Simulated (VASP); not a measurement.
Li2Nb: single point with PBE

Li2Nb:

```
Li Nb
1.0
     4.73194    0.00000    0.00000
    -2.36597    4.09798    0.00000
     0.00000    0.00000    5.11214
Li Nb
4 2
Direct
  0.33333 0.66667 0.25000
  0.33333 0.66667 0.75000
  0.66667 0.33333 0.25000
  0.66667 0.33333 0.75000
  0.00000 0.00000 0.00000
  0.00000 0.00000 0.50000
```

* Program: VASP 6.6.1
* Task: single point
* Functional: PBE
* Potentials or basis: VASP PAW PBE potentials, release 64 (Li_sv, Nb_sv)
* Cutoff: 1000 eV
* k mesh: 6 × 6 × 4
* Occupations: gaussian, width 0.2 eV
* Spin: no spin polarisation

The pressure is -0.5 GPa. The band gap on the k mesh is zero (bands 19 and 20 overlap by 0.63 eV).

Stress tensor (GPa, compression positive):
```
 0.57  0.00  0.00
 0.00  0.57  0.00
 0.00  0.00 -2.76
```

Levels at points of the mesh, in eV from the Fermi level:
```tsv
k point	band 15	band 16	band 17	band 18	band 19	band 20	band 21	band 22	band 23	band 24
(0.00, 0.00, 0.00)	-2.00	-2.00	-1.62	-1.62	-1.45	0.98	0.98	2.05	3.24	3.24
(0.50, 0.00, 0.00)	-2.29	-2.22	-1.83	-0.30	-0.10	-0.04	0.32	1.25	1.55	2.13
(0.00, 0.00, 0.50)	-0.60	-0.60	-0.60	-0.60	-0.20	-0.20	-0.20	-0.20	0.60	0.60
(0.50, 0.00, 0.50)	-1.79	-1.79	-0.77	-0.77	0.33	0.33	0.66	0.66	0.82	0.82
```

It took 2.9 min on 4 MPI ranks on Intel(R) Xeon(R) Platinum 8259CL CPU @ 2.50GHz (Skylake/Cascade Lake) (shared host), peak memory 0.56 GiB a rank.
